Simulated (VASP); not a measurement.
# ZnO (P6_3mc) in VASP: a series of runs

Runs on ZnO. Level: PBEsol. Tasks: single point, relaxation of the atoms.

Program: VASP 6.6.1. These are calculated values, not measurements. Logs are shortened: lines on timing, memory, paths and dates and some standing lists are left out, and cuts for length are marked.

## Step 1: The cell of the first run

It takes space group P6_3mc (No. 186, hexagonal). The conventional cell has a = 3.218 Å, b = 3.218 Å, c = 5.292 Å, α = 90.00°, β = 90.00°, γ = 120.00°. Within 2.6 Å of Zn (site symmetry 3m) lie 4 O at 1.97 to 1.98 Å. Within 2.6 Å of O (site symmetry 3m) lie 4 Zn at 1.97 to 1.98 Å.

## Step 2: Single point, PBEsol (strained cell)

The input, INCAR:

```
SYSTEM = ZnO
  ALGO = Normal
  EDIFF = 1E-6
  ENCUT = 600
  GGA = PS
  GGA_COMPAT = .FALSE.
  ISIF = 2
  ISMEAR = 0
  LASPH = .TRUE.
  LCHARG = .TRUE.
  LELF = .TRUE.
  LREAL = .FALSE.
  LVHAR = .TRUE.
  LWAVE = .FALSE.
  NBANDS = 26
  NELM = 120
  PREC = Accurate
  SIGMA = 0.02
```

The input, KPOINTS:

```
k-points
0
G
  9 9 4
  0 0 0
```

The input, POSCAR:

```
ZnO
1.0
    3.2179207091      0.0000000000      0.0000000000
   -1.6089603546      2.7868010815      0.0000000000
    0.0000000000      0.0000000000      5.2924157721
Zn O
2 2
Direct
    0.3333333333      0.6666666667      0.0038408972
    0.6666666667      0.3333333333      0.5038408972
    0.3333333333      0.6666666667      0.3781591028
    0.6666666667      0.3333333333      0.8781591028
```

Potentials or basis: VASP PAW PBE potentials, release 64 (Zn, O).

On the command line:

```
cat potpaw_PBE.64/Zn/POTCAR potpaw_PBE.64/O/POTCAR > POTCAR
mpirun -np 1 vasp_std > vasp.out
```

OUTCAR:

```text
SYSTEM = ZnO
   EDIFF = 1E-6
   ENCUT = 600
   GGA = PS
   ISIF = 2
   ISMEAR = 0
   LASPH = .TRUE.
   LREAL = .FALSE.
   NELM = 120
   PREC = Accurate

 ion  position               nearest neighbor table
   1  0.333  0.667  0.004-   4 1.97   4 1.97   4 1.97   3 1.98
   2  0.667  0.333  0.504-   3 1.97   3 1.97   3 1.97   4 1.98
   3  0.333  0.667  0.378-   2 1.97   2 1.97   2 1.97   1 1.98
   4  0.667  0.333  0.878-   1 1.97   1 1.97   1 1.97   2 1.98

  LATTYP: Found a hexagonal cell.
 ALAT       =     3.2179207091
 C/A-ratio  =     1.6446694156

  Lattice vectors:

 A1 = (   3.2179207091,   0.0000000000,   0.0000000000)
 A2 = (  -1.6089603546,   2.7868010815,   0.0000000000)
 A3 = (   0.0000000000,   0.0000000000,   5.2924157721)

Analysis of symmetry for initial positions (statically):
=====================================================================
 Subroutine PRICEL returns:
 Original cell was already a primitive cell.

 Routine SETGRP: Setting up the symmetry group for a
 hexagonal supercell.

 Subroutine GETGRP returns: Found 12 space group operations
 (whereof  6 operations were pure point group operations)
 out of a pool of 24 trial point group operations.

The static configuration has the point symmetry C_3v.
 The point group associated with its full space group is C_6v.

Analysis of symmetry for dynamics (positions and initial velocities):
=====================================================================
 Subroutine PRICEL returns:
 Original cell was already a primitive cell.

 Routine SETGRP: Setting up the symmetry group for a
 hexagonal supercell.

 Subroutine GETGRP returns: Found 12 space group operations
 (whereof  6 operations were pure point group operations)
 out of a pool of 24 trial point group operations.

The dynamic configuration has the point symmetry C_3v.
 The point group associated with its full space group is C_6v.

 Subroutine INISYM returns: Found 12 space group operations
 (whereof  6 operations are pure point group operations),
 and found     1 'primitive' translations

----------------------------------------------------------------------------------------

                                     Primitive cell

  volume of cell :      47.4608

  direct lattice vectors                    reciprocal lattice vectors
     3.217920709  0.000000000  0.000000000     0.310759677  0.179417183  0.000000000
    -1.608960355  2.786801082  0.000000000     0.000000000  0.358834366  0.000000000
     0.000000000  0.000000000  5.292415772     0.000000000  0.000000000  0.188949630

  length of vectors
     3.217920709  3.217920709  5.292415772     0.358834366  0.358834366  0.188949630

  position of ions in fractional coordinates (direct lattice)
     0.333333333  0.666666667  0.003840897
     0.666666667  0.333333333  0.503840897
     0.333333333  0.666666667  0.378159103
     0.666666667  0.333333333  0.878159103

  ion indices of the primitive-cell ions
   primitive index   ion index
                 1           1
                 2           2
                 3           3
                 4           4

----------------------------------------------------------------------------------------

 KPOINTS: k-points

Automatic generation of k-mesh.
 Grid dimensions read from file:
 generate k-points for:    9    9    4

 Generating k-lattice:

  Cartesian coordinates                     Fractional coordinates (reciprocal lattice)
     0.034528853  0.019935243  0.000000000     0.111111111  0.000000000  0.000000000
     0.000000000  0.039870485  0.000000000     0.000000000  0.111111111  0.000000000
     0.000000000  0.000000000  0.047237407     0.000000000  0.000000000  0.250000000

  Length of vectors
     0.039870485  0.039870485  0.047237407

  Shift w.r.t. Gamma in fractional coordinates (k-lattice)
     0.000000000  0.000000000  0.000000000

 Subroutine IBZKPT returns following result:
 ===========================================

 Found     36 irreducible k-points:

 Following reciprocal coordinates:
            Coordinates               Weight
  0.000000  0.000000  0.000000      1.000000
  0.111111  0.000000  0.000000      6.000000
  0.222222  0.000000  0.000000      6.000000
  0.333333  0.000000  0.000000      6.000000
  0.444444  0.000000  0.000000      6.000000
  0.111111  0.111111  0.000000      6.000000
[... 16 lines left out ...]
  0.333333  0.222222  0.250000     24.000000
  0.333333  0.333333  0.250000      4.000000
 [... further k-points ...]
   k-points           NKPTS =     36   k-points in BZ     NKDIM =     36   number of bands    NBANDS=     26
   number of dos      NEDOS =    301   number of ions     NIONS =      4
   total plane-waves  NPLWV =  32928
   dimension x,y,z NGX =    28 NGY =   28 NGZ =   42
   dimension x,y,z NGXF=    56 NGYF=   56 NGZF=   84
   ions per type =               2   2
   NGX,Y,Z   is equivalent  to a cutoff of  14.47, 14.47, 13.19 a.u.
   NGXF,Y,Z  is equivalent  to a cutoff of  28.93, 28.93, 26.39 a.u.
 SYSTEM =  ZnO
   PREC   = accura    normal or accurate (medium, high low for compatibility)
   ISTART =      0    job   : 0-new  1-cont  2-samecut
   ICHARG =      2    charge: 1-file 2-atom 10-const
   ISPIN  =      1    spin polarized calculation?
   LNONCOLLINEAR =      F non collinear calculations
   LSORBIT =      F    spin-orbit coupling
   LASPH  =      T    aspherical Exc in radial PAW
   ENCUT  =  600.0 eV  44.10 Ry    6.64 a.u.   6.43  6.43 10.57*2*pi/ulx,y,z
   NELM   =    120;   NELMIN=  2; NELMDL= -5     # of ELM steps
   EDIFF  = 0.1E-05   stopping-criterion for ELM
   LREAL  =      F    real-space projection
   EDIFFG = 0.1E-04   stopping-criterion for IOM
   NSW    =      0    number of steps for IOM
   IBRION =     -1    ionic relax: 0-MD 1-quasi-New 2-CG
   NFREE  =      0    steps in history (QN), initial steepest desc. (CG)
   ISIF   =      2    stress and relaxation
   ISYM   =      2    0-nonsym 1-usesym 2-fastsym
   POTIM  = 0.5000    time-step for ionic-motion
   TEBEG  =    0.0;   TEEND  =   0.0 temperature during run
   PSTRESS=    0.0 pullay stress
   NELECT =      36.0000    total number of electrons
   NUPDOWN=      -1.0000    fix difference up-down
   EMIN   =  10.00;   EMAX   =-10.00  energy-range for DOS
   EFERMI =   0.00;   METHOD = LEGACY
   ISMEAR =     0;   SIGMA  =   0.02  broadening in eV -4-tet -1-fermi 0-gaus
   EFERMI_NEDOS =   21; number of points for ismear=-14 and -15
   IALGO  =     38    algorithm
   IMIX   =      4    mixing-type and parameters
     AMIX     =   0.40;   BMIX     =  1.00
     AMIX_MAG =   1.60;   BMIX_MAG =  1.00
  volume/ion in A,a.u.               =      11.87        80.07
  Fermi-wavevector in a.u.,A,eV,Ry     =   1.493014  2.821388 30.328626  2.229091
  Thomas-Fermi vector in A             =   2.605469
   LORBIT       =      0    0 simple, 1 ext, 2 COOP (PROOUT), +10 PAW based schemes
   GGA     = PS    functional components
   LHFCALC =     F    Hartree Fock is set to
   AEXX    =    0.0000 exact exchange contribution
   IVDW    =     0    specifies the selected vdW correction
   LEPSILON=     F    determine dielectric tensor
   LRPA    =     F    only Hartree local field effects (RPA)
 non-spin polarized calculation
 Gauss-broadening in eV      SIGMA  =   0.02
  energy-cutoff  :      600.00
  volume of cell :       47.46
 maximum number of plane-waves:      1605
 NGX is ok and might be reduce to    28

 number of electron      35.9999992 magnetization

 Free energy of the ion-electron system (eV)
  ---------------------------------------------------
  ext. energy  EPLUGINS =         0.00000000
  ---------------------------------------------------
  free energy    TOTEN  =       -19.41123197 eV

  energy without entropy =      -19.41123197  energy(sigma->0) =      -19.41123197

 E-fermi :   1.2200     XC(G=0): -11.2032

 val. band max:        1.0899655952   @ k =   0.0000   0.0000   0.0000
 cond. band min:       1.7424210207   @ k =   0.0000   0.0000   0.0000
 fundamental gap:      0.6524554255
 Fermi energy:         1.2199738974

 k-point     1 :       0.0000    0.0000    0.0000
  band No.  band energies     occupation
      1     -16.9895      2.00000
      2     -16.2706      2.00000
      3      -4.7451      2.00000
      4      -4.6634      2.00000
      5      -4.6398      2.00000
      6      -4.6398      2.00000
[... 18 lines left out ...]
     25      15.3009      0.00000
     26      15.3009      0.00000

 k-point     2 :       0.1111    0.0000    0.0000
  band No.  band energies     occupation
      1     -16.9186      2.00000
      2     -16.2373      2.00000
      3      -4.7356      2.00000
      4      -4.6272      2.00000
      5      -4.6136      2.00000
      6      -4.6026      2.00000
[... 18 lines left out ...]
     25      14.8585      0.00000
     26      15.4195      0.00000

 k-point     3 :       0.2222    0.0000    0.0000
  band No.  band energies     occupation
      1     -16.7295      2.00000
      2     -16.1565      2.00000
      3      -4.8996      2.00000
      4      -4.5800      2.00000
      5      -4.5169      2.00000
      6      -4.4483      2.00000
[... 18 lines left out ...]
     25      14.4602      0.00000
     26      15.3052      0.00000

 k-point     4 :       0.3333    0.0000    0.0000
  band No.  band energies     occupation
      1     -16.4898      2.00000
      2     -16.0786      2.00000
      3      -4.9979      2.00000
      4      -4.6312      2.00000
      5      -4.4423      2.00000
      6      -4.2629      2.00000
[... 18 lines left out ...]
     25      14.3707      0.00000
     26      15.1650      0.00000

 k-point     5 :       0.4444    0.0000    0.0000
  band No.  band energies     occupation
      1     -16.3023      2.00000
      2     -16.0521      2.00000
      3      -4.9482      2.00000
      4      -4.7178      2.00000
      5      -4.4096      2.00000
      6      -4.0754      2.00000
[... 18 lines left out ...]
     25      14.1311      0.00000
     26      15.3010      0.00000

 k-point     6 :       0.1111    0.1111    0.0000
  band No.  band energies     occupation
      1     -16.7885      2.00000
      2     -16.1802      2.00000
      3      -4.8138      2.00000
      4      -4.6399      2.00000
      5      -4.5558      2.00000
      6      -4.4584      2.00000
[... 427 lines left out ...]
 k-point    21 :       0.4444    0.1111    0.2500
  band No.  band energies     occupation
      1     -16.2139      2.00000
      2     -16.0768      2.00000
      3      -4.9499      2.00000
      4      -4.8321      2.00000
      5      -4.3877      2.00000
      6      -4.1111      2.00000
[... 18 lines left out ...]
     25      14.1083      0.00000
     26      15.0713      0.00000

 k-point    22 :       0.2222    0.2222    0.2500
  band No.  band energies     occupation
      1     -16.3249      2.00000
      2     -16.0980      2.00000
      3      -4.8767      2.00000
      4      -4.7974      2.00000
      5      -4.3716      2.00000
      6      -4.3596      2.00000
[... 18 lines left out ...]
     25      13.2257      0.00000
     26      16.3321      0.00000

 k-point    23 :       0.3333    0.2222    0.2500
  band No.  band energies     occupation
      1     -16.1841      2.00000
      2     -16.0727      2.00000
      3      -4.7946      2.00000
      4      -4.6557      2.00000
      5      -4.4391      2.00000
      6      -4.2203      2.00000
[... 18 lines left out ...]
     25      14.0633      0.00000
     26      15.5765      0.00000

 k-point    24 :       0.3333    0.3333    0.2500
  band No.  band energies     occupation
      1     -16.1001      2.00000
      2     -16.1001      2.00000
      3      -4.6824      2.00000
      4      -4.5067      2.00000
      5      -4.5067      2.00000
      6      -4.2030      2.00000
[... 18 lines left out ...]
     25      14.6654      0.00000
     26      15.9309      0.00000

 [... further k-points ...]

------------------------ aborting loop because EDIFF is reached ----------------------------------------

  FORCE on cell =-STRESS in cart. coord.  units (eV):
  Direction    XX          YY          ZZ          XY          YZ          ZX
  --------------------------------------------------------------------------------------
  -------------------------------------------------------------------------------------
  Total        0.0474380      0.0474380     -0.5804138     -0.0000000      0.0000000      0.0000000
  in kB        1.6014078      1.6014078    -19.5935479     -0.0000000      0.0000000      0.0000000
  external PRESSURE =      -5.4635774 kB  Pullay stress =       0.0000000 kB

 VOLUME and BASIS-vectors are now :
 -----------------------------------------------------------------------------
  energy-cutoff  :      600.00
  volume of cell :       47.46
      direct lattice vectors                 reciprocal lattice vectors
     3.217920709  0.000000000  0.000000000     0.310759677  0.179417183  0.000000000
    -1.608960355  2.786801082  0.000000000     0.000000000  0.358834366  0.000000000
     0.000000000  0.000000000  5.292415772     0.000000000  0.000000000  0.188949630

 POSITION                                       TOTAL-FORCE (eV/Angst)
 -----------------------------------------------------------------------------------
     -0.00000      1.85787      0.02033         0.000000      0.000000      0.004501
      1.60896      0.92893      2.66654        -0.000000     -0.000000      0.004501
     -0.00000      1.85787      2.00138         0.000000      0.000000     -0.004501
      1.60896      0.92893      4.64758        -0.000000     -0.000000     -0.004501
 -----------------------------------------------------------------------------------
    total drift:                               -0.000000      0.000000     -0.001133

  FREE ENERGIE OF THE ION-ELECTRON SYSTEM (eV)
  ---------------------------------------------------
  free  energy   TOTEN  =       -19.4112319689 eV

  energy  without entropy=      -19.4112319689  energy(sigma->0) =      -19.41123197
```

It took 99 s on 1 thread of Intel Xeon 8259CL, shared host; peak memory 0.2 GiB.

Results:

| Property | Result |
| --- | --- |
| Free energy | -19.4112 eV |
| Pressure | -0.5 GPa |
| Largest force | 0.005 eV/Å |
| Band gap on the k mesh | 0.65 eV |

Forces on the atoms (eV/Å):
```
Zn   0.000  0.000  0.005
Zn   0.000  0.000  0.005
O    0.000  0.000 -0.005
O    0.000  0.000 -0.005
```

Caveat: the cell differs from its parent crystal (strained cell); semilocal functionals underestimate gaps, and a narrow one can read as zero; the PAW data sets were made with another functional, which shifts forces and pressure a little.

(Part 1 of 2 ends here.)
